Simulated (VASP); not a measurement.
GaBiSe4:

```
Ga Bi Se
1.0
     0.00000    4.22448    4.22448
     4.22448    0.00000    4.22448
     4.22448    4.22448    0.00000
Ga Bi Se
1 1 4
Direct
  0.50000 0.50000 0.50000
  0.75000 0.75000 0.75000
  0.12424 0.12424 0.12424
  0.62727 0.12424 0.12424
  0.12424 0.62727 0.12424
  0.12424 0.12424 0.62727
```

The cell was generated, and may not be a known phase.

```yaml
Program: VASP 6.6.1
Task: relaxation of cell and atoms
Functional: PBE
Potentials_or_basis: VASP PAW PBE potentials, release 64 (Ga_d, Bi_d, Se)
Cutoff: 500 eV
k_mesh: 3 × 3 × 3
Occupations: gaussian, width 0.15 eV
Spin: no spin polarisation
```

At the start: pressure -2.5 GPa; volume 25.13 Å³/atom.

**Question.** Where does the relaxation end?

**Answer.** Over 5 steps the energy falls by 15.2 meV/atom and the volume is 23.85 Å³/atom (-5.1 %); space group F-43m (No. 216, to 0.1 Å) before and after.

Step by step:
| step | energy change (eV) | largest force (eV/Å) | pressure (GPa) | volume (Å³) |
| --- | --- | --- | --- | --- |
| 1 | 0.0000 | 0.2300 | -2.50 | 150.78 |
| 2 | -0.0704 | 0.1944 | 0.34 | 142.38 |
| 3 | -0.0706 | 0.1970 | 0.17 | 142.79 |
| 4 | -0.0780 | 0.1692 | 0.17 | 142.87 |
| 5 | -0.0912 | 0.0280 | 0.22 | 143.09 |

Final structure:
```
Ga Bi Se
1.0
     0.00000    4.15142    4.15142
     4.15142    0.00000    4.15142
     4.15142    4.15142    0.00000
Ga Bi Se
1 1 4
Direct
  0.50000 0.50000 0.50000
  0.75000 0.75000 0.75000
  0.12073 0.12073 0.12073
  0.63780 0.12073 0.12073
  0.12073 0.63780 0.12073
  0.12073 0.12073 0.63780
```

Caveat: the k points lie up to 0.44 Å⁻¹ apart in the final cell, too coarse for converged energies and pressures of a metal.

The PBE cell relaxation behind this (6 atoms in its input) took 2.4 min on one MPI rank of Intel Xeon 8481C. The command was `mpirun -np 1 vasp_std > vasp.out`. The host was shared, so the time is rough.
